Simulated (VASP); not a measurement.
A run of VASP 6.6.1 is set up as follows.

Contents of POSCAR:

```
CdS
1.0
    8.3294940000      0.0000000000      0.0000000000
   -4.1647470000      7.2135540000      0.0000000000
    0.0000000000      0.0000000000      6.7662480000
Cd S
8 8
Direct
    0.1656706894      0.3322266666     -0.0011954927
    0.3328787388      0.1655419783      0.5001006466
    0.1662835632      0.8329523838     -0.0008496585
    0.3347680654      0.6681319638      0.5000514318
    0.6656236880      0.3334256595     -0.0011007578
    0.8331418987      0.1662373360      0.4959884710
    0.6662773517      0.8318515395      0.0003300204
    0.8337383312      0.6673422005      0.4992254201
    0.1661318166      0.3358074259      0.3749496028
    0.3345145612      0.1680870484      0.8760290784
    0.1651071356      0.8335365619      0.3791925747
    0.3373228210      0.6671378630      0.8712070560
    0.6667995529      0.3339792008      0.3760035104
    0.8338834509      0.1659205712      0.8762123410
    0.6678407437      0.8337472763      0.3753294292
    0.8359804063      0.6705141460      0.8763935345
```

File INCAR.step1:

```
  PREC = Accurate
  ENCUT = 520
  ISMEAR = -1
  SIGMA = 0.069
  LREAL = Auto
  LASPH = T
  NELM = 80
  NBANDS = 86
  GGA = PE
  ALGO = Normal
  EDIFF = 1E-4
  LWAVE = T
  LCHARG = F
```

The input INCAR.step2:

```
  PREC = Accurate
  ENCUT = 520
  EDIFF = 1E-7
  ISMEAR = -1
  SIGMA = 0.069
  LREAL = Auto
  LASPH = T
  NELM = 80
  ALGO = Normal
  ISIF = 2
  LWAVE = F
  LCHARG = F
  METAGGA = R2SCAN
  LMIXTAU = T
  NBANDS = 86
  ISTART = 1
```

The input KPOINTS:

```
regular mesh
0
Gamma
  3 3 2
```

Potentials or basis: VASP PAW PBE potentials, release 64 (Cd, S).

Run with:

```sh
$ cat potpaw_PBE.64/Cd/POTCAR potpaw_PBE.64/S/POTCAR > POTCAR
$ cp INCAR.step1 INCAR
$ mpirun -np 1 vasp_std > vasp.out
$ cp INCAR.step2 INCAR
$ mpirun -np 1 vasp_std > vasp.out
```

Q: What does it give for the largest force?

A: 0.376 eV/Å.

Q: Predict the pressure.

A: 0.3 GPa.

Q: What does it give for the band gap on the k mesh?

A: 1.62 eV.

Stress tensor (GPa, compression positive):
```
0.34 0.22 0.05
0.22 0.18 0.12
0.05 0.12 0.35
```

Caveat: the k points lie up to 0.46 Å⁻¹ apart; the atoms stand as in a frame of molecular dynamics; the PAW data sets were made with another functional, which shifts forces and pressure a little.

Run time: the r2SCAN single point behind this (16 atoms in its input) took 25 min of wall time on one MPI rank of Intel Xeon 8259CL. The host was shared, so the time is rough.
